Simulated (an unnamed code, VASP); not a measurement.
## One calculation of HfSi2, two programs

```
CELL_PARAMETERS angstrom
1.82802 -7.29416 0.00000
1.82802 7.29416 0.00000
0.00000 0.00000 3.64180
ATOMIC_POSITIONS crystal
Hf 0.89425 0.10575 0.25000
Hf 0.10575 0.89425 0.75000
Si 0.25030 0.74970 0.25000
Si 0.74970 0.25030 0.75000
Si 0.44690 0.55310 0.75000
Si 0.55310 0.44690 0.25000
```

Alike in both runs: functional r2SCAN; k mesh 10 × 10 × 10; occupations gaussian, width 0.1 eV; no spin polarisation.

The unnamed code relaxed the structure, and its values are those at the end. VASP's run is a single point on that final structure, the one shown.

|  | VASP | unnamed code |
| --- | --- | --- |
| version | VASP 6.6.1 | unnamed code |
| potentials or method | VASP PAW PBE potentials, release 64 (Hf_pv, Si) | scalar-relativistic, plane waves, PAW |
| plane-wave cutoff (eV) | 550 | 500 |
| valence electrons in the cell | 36 | 68 |

```csv
,VASP,unnamed code,unnamed code less VASP
gap on the k mesh at the Fermi level (eV),none,none,-
pressure (GPa),-0.1,0.0,+0.12
rms of the force components (eV/Å),0.008,0.001,-0.0072
```

VASP's potentials were made for PBE, not for r2SCAN. A gap of «none» marks a metal or a gap that the smearing closes. VASP's potentials hold 36 valence electrons a cell and the unnamed code's 68, so a difference there can come from the potentials and not from the codes.

Spin-orbit coupling is off throughout.

Cost of the runs:

- unnamed code: 244 s of wall time on 8 threads of an AMD EPYC (Zen 3), started by `dft run input.yaml --threads 8 --pin off --max-ram 20480MiB --backend cpu --events-out ev --progress --plain --runs-dir out`.

Each run was timed once on a shared host, so it is rough. The unnamed code's time covers its whole relaxation, of 6 steps. The unnamed code was a development build. These times show the scale of the cost.
